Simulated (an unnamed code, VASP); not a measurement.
## Cs in VASP and in the unnamed code

```
CELL_PARAMETERS angstrom
9.00346 0.00000 0.00000
-4.50173 7.79722 0.00000
0.00000 0.00000 5.41140
ATOMIC_POSITIONS crystal
Cs 0.00000 0.00000 0.00000
Cs 0.33333 0.66667 0.50000
Cs 0.66667 0.33333 0.50000
```

Alike in both runs: task single point; functional RPBE; k mesh 5 × 5 × 7; occupations fermi-dirac, width 0.1 eV; no spin polarisation.

|  | VASP | unnamed code |
| --- | --- | --- |
| version | VASP 6.6.1 | unnamed code |
| potentials or method | VASP PAW PBE potentials, release 64 (Cs_sv) | plane waves (420 eV) with PAW, scalar-relativistic |
| plane-wave cutoff (eV) | 520 | 420 |
| valence electrons in the cell | 27 | 27 |

```tsv
	VASP	unnamed code	unnamed code less VASP
pressure (GPa)	0.1	0.1	+0.01
```

VASP's potentials were made for PBE, not for RPBE.

Spin-orbit coupling is off throughout.

How long it took:

- unnamed code: 2.7 s of wall time on 2 threads of an Intel Xeon 6975P-C (Granite Rapids).

Each run was timed once on a shared host, so it is rough. A run may also have computed things that aren't shown. The unnamed code was a development build. These times show the scale of the cost.
